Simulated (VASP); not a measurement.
# Al (Im-3m) in VASP: settings compared

Al is run at these levels: LDA, PBEsol; tasks: electric field gradients.

Everything below comes from runs of VASP 6.6.1. Logs are shortened: lines on timing, memory, paths and dates and some standing lists are left out, and cuts for length are marked.

## 1. The cell of the first run

Symmetry: Im-3m, No. 229, cubic system. Conventional cell: a = 3.192 Å, b = 3.192 Å, c = 3.192 Å, α = 90.00°, β = 90.00°, γ = 90.00°. Within 3.6 Å of Al (site symmetry m-3m) lie 14 Al at 2.76 to 3.19 Å.

This isn't the form of Al at room conditions, which is fcc.

## 2. Electric field gradients, LDA (16.25 Å³/atom)

File INCAR:

```
  PREC = Accurate
  ENCUT = 400
  EDIFF = 1E-8
  ISMEAR = -1
  SIGMA = 0.05
  LREAL = False
  LASPH = True
  NELM = 120
  ALGO = Normal
  ISIF = 2
  LWAVE = False
  LCHARG = False
  LEFG = True
  NBANDS = 8
  GGA_COMPAT = False
```

File KPOINTS:

```
Automatic mesh
0
Gamma
  19 19 19
```

File POSCAR:

```
Al
1.0
   -1.5957590241      1.5957590241      1.5957590241
    1.5957590241     -1.5957590241      1.5957590241
    1.5957590241      1.5957590241     -1.5957590241
Al
1
Direct
    0.0000000000      0.0000000000      0.0000000000
```

Potentials or basis: VASP PAW LDA potentials, release 64 (Al).

The run is started by

```sh
cat potpaw_LDA.64/Al/POTCAR > POTCAR
mpirun -np 1 vasp_std > vasp.out
```

OUTCAR:

```text
PREC = Accurate
   ENCUT = 400
   EDIFF = 1E-8
   ISMEAR = -1
   LREAL = False
   LASPH = True
   NELM = 120
   ISIF = 2

 ion  position               nearest neighbor table
   1  0.000  0.000  0.000-

  LATTYP: Found a body centered cubic cell.
 ALAT       =     3.1915180482

  Lattice vectors:

 A1 = (  -1.5957590241,   1.5957590241,   1.5957590241)
 A2 = (   1.5957590241,  -1.5957590241,   1.5957590241)
 A3 = (   1.5957590241,   1.5957590241,  -1.5957590241)

Analysis of symmetry for initial positions (statically):
=====================================================================
 Subroutine PRICEL returns:
 Original cell was already a primitive cell.

 Routine SETGRP: Setting up the symmetry group for a
 body centered cubic supercell.

 Subroutine GETGRP returns: Found 48 space group operations
 (whereof 48 operations were pure point group operations)
 out of a pool of 48 trial point group operations.

The static configuration has the point symmetry O_h .

Analysis of symmetry for dynamics (positions and initial velocities):
=====================================================================
 Subroutine PRICEL returns:
 Original cell was already a primitive cell.

 Routine SETGRP: Setting up the symmetry group for a
 body centered cubic supercell.

 Subroutine GETGRP returns: Found 48 space group operations
 (whereof 48 operations were pure point group operations)
 out of a pool of 48 trial point group operations.

The dynamic configuration has the point symmetry O_h .

 Subroutine INISYM returns: Found 48 space group operations
 (whereof 48 operations are pure point group operations),
 and found     1 'primitive' translations

----------------------------------------------------------------------------------------

                                     Primitive cell

  volume of cell :      16.2541

  direct lattice vectors                    reciprocal lattice vectors
    -1.595759024  1.595759024  1.595759024     0.000000000  0.313330517  0.313330517
[... 117 lines left out ...]
  volume of cell :       16.25
 maximum number of plane-waves:       321
 NGX is ok and might be reduce to    18
   NGX =  9   NGY =  9   NGZ =  9

 number of electron       3.0000000 magnetization

 Free energy of the ion-electron system (eV)
  ---------------------------------------------------
  ext. energy  EPLUGINS =         0.00000000
  ---------------------------------------------------
  free energy    TOTEN  =        -4.09366578 eV

  energy without entropy =       -4.09014548  energy(sigma->0) =       -4.09190563

 E-fermi :   7.9721     XC(G=0): -10.4029

 val. band max:        7.9696177500   @ k =   0.2632   0.1579   0.1053
 cond. band min:       7.9734207742   @ k =  -0.3684   0.4211   0.1579
 fundamental gap:      0.0038030242
 Fermi energy:         7.9720860334

 k-point     1 :       0.0000    0.0000    0.0000
  band No.  band energies     occupation
      1      -3.2506      2.00000
      2      21.2339      0.00000
      3      21.2339      0.00000
      4      21.2339      0.00000
      5      22.5956      0.00000
      6      22.5956      0.00000
      7      22.5956      0.00000
      8      24.3505      0.00000
[... 243 lines left out ...]
 k-point    24 :       0.3158    0.1053   -0.0000
  band No.  band energies     occupation
      1       0.8670      2.00000
      2       8.1379      0.07001
      3      13.6670      0.00000
      4      16.3847      0.00000
      5      19.7403      0.00000
      6      22.1743      0.00000
      7      25.4693      0.00000
      8      29.2188      0.00000

 [... further k-points ...]

------------------------ aborting loop because EDIFF is reached ----------------------------------------

  FORCE on cell =-STRESS in cart. coord.  units (eV):
  Direction    XX          YY          ZZ          XY          YZ          ZX
  --------------------------------------------------------------------------------------
  -------------------------------------------------------------------------------------
  Total       -0.0085915     -0.0085915     -0.0085915     -0.0000000      0.0000000      0.0000000
  in kB       -0.8468758     -0.8468758     -0.8468758     -0.0000000      0.0000000      0.0000000
  external PRESSURE =      -0.8468758 kB  Pullay stress =       0.0000000 kB

 VOLUME and BASIS-vectors are now :
 -----------------------------------------------------------------------------
  energy-cutoff  :      400.00
  volume of cell :       16.25
      direct lattice vectors                 reciprocal lattice vectors
    -1.595759024  1.595759024  1.595759024     0.000000000  0.313330517  0.313330517
     1.595759024 -1.595759024  1.595759024     0.313330517  0.000000000  0.313330517
     1.595759024  1.595759024 -1.595759024     0.313330517  0.313330517  0.000000000

 POSITION                                       TOTAL-FORCE (eV/Angst)
 -----------------------------------------------------------------------------------
      0.00000      0.00000      0.00000         0.000000      0.000000      0.000000
 -----------------------------------------------------------------------------------
    total drift:                                0.000000     -0.000000      0.000000

  FREE ENERGIE OF THE ION-ELECTRON SYSTEM (eV)
  ---------------------------------------------------
  free  energy   TOTEN  =        -4.0936657801 eV

  energy  without entropy=       -4.0901454777  energy(sigma->0) =       -4.09190563

 Electric field gradients (V/A^2)
---------------------------------------------------------------------
 ion       V_xx      V_yy      V_zz      V_xy      V_xz      V_yz
---------------------------------------------------------------------
   1      -0.000    -0.000    -0.000    -0.000    -0.000    -0.000
---------------------------------------------------------------------

 Electric field gradients after diagonalization (V/A^2)
 (convention: |V_zz| > |V_xx| > |V_yy|)
----------------------------------------------------------------------
 ion       V_xx      V_yy      V_zz     asymmetry (V_yy - V_xx)/ V_zz
----------------------------------------------------------------------
   1       0.000     0.000    -0.000       0.000
----------------------------------------------------------------------

           NMR quadrupolar parameters

 Cq : quadrupolar parameter    Cq=e*Q*V_zz/h
 eta: asymmetry parameters     (V_yy - V_xx)/ V_zz
 Q  : nuclear electric quadrupole moment in mb (millibarn)
----------------------------------------------------------------------
 ion       Cq(MHz)       eta       Q (mb)
----------------------------------------------------------------------
   1      -0.000       0.000       1.000
----------------------------------------------------------------------
```

stdout:

```text
POSCAR found type information on POSCAR Al
 POSCAR found :  1 types and       1 ions
 scaLAPACK will be used
 LDA part: xc-table for (Slater(with rela. corr.)+CA(PZ))
 , standard interpolation
 POSCAR, INCAR and KPOINTS ok, starting setup
 FFT: planning ... GRIDC
 FFT: planning ... GRID_SOFT
 FFT: planning ... GRID
 WAVECAR not read
 entering main loop
ion   1
```

Run time: 14 s. Hardware: 1 thread of Intel Xeon 8259CL, shared host; peak memory 0.12 GiB.

What came out:

| Quantity | Value |
| --- | --- |
| Free energy | -4.0937 eV |
| Pressure | -0.1 GPa |
| Band gap on the k mesh | zero (an odd number of electrons rules out a gap without spin polarisation) |
| Largest electric field gradient by atom | under 0.05 V/Å² on every atom |

## 3. Electric field gradients, LDA

This run uses another cell than the first one, of 16.93 Å³/atom.

File INCAR:

```
ALGO = Normal
EDIFF = 1E-8
ENCUT = 400
GGA_COMPAT = F
ISIF = 2
ISMEAR = -1
LASPH = T
LCHARG = F
LEFG = T
LREAL = F
LWAVE = F
NBANDS = 8
NELM = 120
PREC = Accurate
SIGMA = 0.05
```

File KPOINTS:

```
k-points
0
Gamma
  19 19 19
```

File POSCAR:

```
Al
1.0
   -1.6176214535      1.6176214535      1.6176214535
    1.6176214535     -1.6176214535      1.6176214535
    1.6176214535      1.6176214535     -1.6176214535
Al
1
Direct
    0.0000000000      0.0000000000      0.0000000000
```

Potentials or basis: VASP PAW LDA potentials, release 64 (Al).

The run is started by

```sh
cat potpaw_LDA.64/Al/POTCAR > POTCAR
mpirun -np 1 vasp_std > vasp.out
```

OUTCAR:

```text
EDIFF = 1E-8
   ENCUT = 400
   ISIF = 2
   ISMEAR = -1
   LASPH = T
   LREAL = F
   NELM = 120
   PREC = Accurate

 ion  position               nearest neighbor table
   1  0.000  0.000  0.000-

  LATTYP: Found a body centered cubic cell.
 ALAT       =     3.2352429070

  Lattice vectors:

 A1 = (  -1.6176214535,   1.6176214535,   1.6176214535)
 A2 = (   1.6176214535,  -1.6176214535,   1.6176214535)
 A3 = (   1.6176214535,   1.6176214535,  -1.6176214535)

Analysis of symmetry for initial positions (statically):
=====================================================================
 Subroutine PRICEL returns:
 Original cell was already a primitive cell.

 Routine SETGRP: Setting up the symmetry group for a
 body centered cubic supercell.

 Subroutine GETGRP returns: Found 48 space group operations
 (whereof 48 operations were pure point group operations)
 out of a pool of 48 trial point group operations.

The static configuration has the point symmetry O_h .

Analysis of symmetry for dynamics (positions and initial velocities):
=====================================================================
 Subroutine PRICEL returns:
 Original cell was already a primitive cell.

 Routine SETGRP: Setting up the symmetry group for a
 body centered cubic supercell.

 Subroutine GETGRP returns: Found 48 space group operations
 (whereof 48 operations were pure point group operations)
 out of a pool of 48 trial point group operations.

The dynamic configuration has the point symmetry O_h .

 Subroutine INISYM returns: Found 48 space group operations
 (whereof 48 operations are pure point group operations),
 and found     1 'primitive' translations

----------------------------------------------------------------------------------------

                                     Primitive cell

  volume of cell :      16.9313

  direct lattice vectors                    reciprocal lattice vectors
    -1.617621453  1.617621453  1.617621453     0.000000000  0.309095802  0.309095802
     1.617621453 -1.617621453  1.617621453     0.309095802  0.000000000  0.309095802
     1.617621453  1.617621453 -1.617621453     0.309095802  0.309095802  0.000000000

  length of vectors
     2.801802545  2.801802545  2.801802545     0.437127475  0.437127475  0.437127475

  position of ions in fractional coordinates (direct lattice)
     0.000000000  0.000000000  0.000000000

  ion indices of the primitive-cell ions
   primitive index   ion index
                 1           1

----------------------------------------------------------------------------------------

 KPOINTS: k-points

Automatic generation of k-mesh.
 Grid dimensions read from file:
 generate k-points for:   19   19   19

 Generating k-lattice:

  Cartesian coordinates                     Fractional coordinates (reciprocal lattice)
[... 64 lines left out ...]
   IBRION =     -1    ionic relax: 0-MD 1-quasi-New 2-CG
   NFREE  =      0    steps in history (QN), initial steepest desc. (CG)
   ISIF   =      2    stress and relaxation
   ISYM   =      2    0-nonsym 1-usesym 2-fastsym
   POTIM  = 0.5000    time-step for ionic-motion
   TEBEG  =    0.0;   TEEND  =   0.0 temperature during run
   PSTRESS=    0.0 pullay stress
   NELECT =       3.0000    total number of electrons
   NUPDOWN=      -1.0000    fix difference up-down
   EMIN   =  10.00;   EMAX   =-10.00  energy-range for DOS
   EFERMI =   0.00;   METHOD = LEGACY
   ISMEAR =    -1;   SIGMA  =   0.05  broadening in eV -4-tet -1-fermi 0-gaus
   EFERMI_NEDOS =   21; number of points for ismear=-14 and -15
   IALGO  =     38    algorithm
   IMIX   =      4    mixing-type and parameters
     AMIX     =   0.40;   BMIX     =  1.00
     AMIX_MAG =   1.60;   BMIX_MAG =  1.00
  volume/ion in A,a.u.               =      16.93       114.26
  Fermi-wavevector in a.u.,A,eV,Ry     =   0.919500  1.737603 11.503455  0.845480
  Thomas-Fermi vector in A             =   2.044701
   LORBIT       =      0    0 simple, 1 ext, 2 COOP (PROOUT), +10 PAW based schemes
   GGA     = CA    functional components
   LHFCALC =     F    Hartree Fock is set to
   AEXX    =    0.0000 exact exchange contribution
   IVDW    =     0    specifies the selected vdW correction
   LEPSILON=     F    determine dielectric tensor
   LRPA    =     F    only Hartree local field effects (RPA)
 non-spin polarized calculation
  energy-cutoff  :      400.00
  volume of cell :       16.93
 maximum number of plane-waves:       321
   NGX =  9   NGY =  9   NGZ =  9

 number of electron       3.0000000 magnetization

 Free energy of the ion-electron system (eV)
  ---------------------------------------------------
  ext. energy  EPLUGINS =         0.00000000
  ---------------------------------------------------
  free energy    TOTEN  =        -4.08725835 eV

  energy without entropy =       -4.08381538  energy(sigma->0) =       -4.08553686

 E-fermi :   7.5389     XC(G=0): -10.2519

 val. band max:        7.4908780198   @ k =   0.3684   0.0000   0.0000
 cond. band min:       7.5466794623   @ k =  -0.3684   0.4211   0.1579
 fundamental gap:      0.0558014425
 Fermi energy:         7.5389257593

 k-point     1 :       0.0000    0.0000    0.0000
  band No.  band energies     occupation
      1      -3.3921      2.00000
      2      20.5704      0.00000
      3      20.5704      0.00000
      4      20.5704      0.00000
      5      21.5842      0.00000
      6      21.5842      0.00000
      7      21.5842      0.00000
      8      23.6156      0.00000
[... 243 lines left out ...]
 k-point    24 :       0.3158    0.1053    0.0000
  band No.  band energies     occupation
      1       0.6197      2.00000
      2       7.7069      0.06714
      3      13.0934      0.00000
      4      15.7221      0.00000
      5      19.0177      0.00000
      6      21.3590      0.00000
      7      24.6075      0.00000
      8      28.2736      0.00000

 [... further k-points ...]

------------------------ aborting loop because EDIFF is reached ----------------------------------------

  FORCE on cell =-STRESS in cart. coord.  units (eV):
  Direction    XX          YY          ZZ          XY          YZ          ZX
  --------------------------------------------------------------------------------------
  -------------------------------------------------------------------------------------
  Total       -0.3048702     -0.3048702     -0.3048702     -0.0000000      0.0000000     -0.0000000
  in kB      -28.8492743    -28.8492743    -28.8492743     -0.0000000      0.0000000     -0.0000000
  external PRESSURE =     -28.8492743 kB  Pullay stress =       0.0000000 kB

 VOLUME and BASIS-vectors are now :
 -----------------------------------------------------------------------------
  energy-cutoff  :      400.00
  volume of cell :       16.93
      direct lattice vectors                 reciprocal lattice vectors
    -1.617621453  1.617621453  1.617621453     0.000000000  0.309095802  0.309095802
     1.617621453 -1.617621453  1.617621453     0.309095802  0.000000000  0.309095802
     1.617621453  1.617621453 -1.617621453     0.309095802  0.309095802  0.000000000

 POSITION                                       TOTAL-FORCE (eV/Angst)
 -----------------------------------------------------------------------------------
      0.00000      0.00000      0.00000         0.000000     -0.000000     -0.000000
 -----------------------------------------------------------------------------------
    total drift:                                0.000000      0.000000      0.000000

  FREE ENERGIE OF THE ION-ELECTRON SYSTEM (eV)
  ---------------------------------------------------
  free  energy   TOTEN  =        -4.0872583523 eV

  energy  without entropy=       -4.0838153759  energy(sigma->0) =       -4.08553686

 Electric field gradients (V/A^2)
---------------------------------------------------------------------
 ion       V_xx      V_yy      V_zz      V_xy      V_xz      V_yz
---------------------------------------------------------------------
   1      -0.000    -0.000    -0.000    -0.000    -0.000    -0.000
---------------------------------------------------------------------

 Electric field gradients after diagonalization (V/A^2)
 (convention: |V_zz| > |V_xx| > |V_yy|)
----------------------------------------------------------------------
 ion       V_xx      V_yy      V_zz     asymmetry (V_yy - V_xx)/ V_zz
----------------------------------------------------------------------
   1       0.000     0.000    -0.000       0.000
----------------------------------------------------------------------

           NMR quadrupolar parameters

 Cq : quadrupolar parameter    Cq=e*Q*V_zz/h
 eta: asymmetry parameters     (V_yy - V_xx)/ V_zz
 Q  : nuclear electric quadrupole moment in mb (millibarn)
----------------------------------------------------------------------
 ion       Cq(MHz)       eta       Q (mb)
----------------------------------------------------------------------
   1      -0.000       0.000       1.000
----------------------------------------------------------------------
```

OSZICAR:

```text
N       E                     dE             d eps       ncg     rms          rms(c)
DAV:   1    -0.316652403174E+01   -0.31665E+01   -0.71998E+02  3720   0.156E+02
DAV:   2    -0.411207182986E+01   -0.94555E+00   -0.92521E+00  4984   0.157E+01
DAV:   3    -0.411619480987E+01   -0.41230E-02   -0.41226E-02  4296   0.109E+00
DAV:   4    -0.411620197942E+01   -0.71695E-05   -0.71704E-05  5336   0.428E-02
DAV:   5    -0.411620198948E+01   -0.10067E-07   -0.95092E-08  4240   0.101E-03    0.126E+00
DAV:   6    -0.409842369067E+01    0.17778E-01   -0.32463E-03  3840   0.217E-01    0.702E-01
DAV:   7    -0.408728265139E+01    0.11141E-01   -0.79215E-03  3936   0.332E-01    0.147E-01
DAV:   8    -0.408725841939E+01    0.24232E-04   -0.30904E-05  4872   0.354E-02    0.128E-02
DAV:   9    -0.408725838801E+01    0.31380E-07   -0.15785E-07  4520   0.185E-03    0.106E-03
DAV:  10    -0.408725835230E+01    0.35706E-07   -0.75543E-09  5064   0.494E-04    0.299E-04
DAV:  11    -0.408725835233E+01   -0.23107E-10   -0.18488E-10  2784   0.780E-05
   1 F= -.40872584E+01 E0= -.40855369E+01  d E =-.344298E-02
```

stdout:

```text
POSCAR found type information on POSCAR Al
 POSCAR found :  1 types and       1 ions
 scaLAPACK will be used
 LDA part: xc-table for (Slater(with rela. corr.)+CA(PZ))
 , standard interpolation
 POSCAR, INCAR and KPOINTS ok, starting setup
 FFT: planning ... GRIDC
 FFT: planning ... GRID_SOFT
 FFT: planning ... GRID
 WAVECAR not read
 entering main loop
ion   1
```

Wall time 18 s (1 thread of Intel Xeon 8259CL, shared host); peak memory 0.12 GiB.

What came out:

| Item | Value |
| --- | --- |
| Free energy | -4.0873 eV |
| Pressure | -2.9 GPa |
| Band gap on the k mesh | zero (an odd number of electrons rules out a gap without spin polarisation) |
| Largest electric field gradient by atom | under 0.05 V/Å² on every atom |

[end of part 1 of 2]

The gap in the log of VASP goes by the Fermi energy; the results here count the filled bands.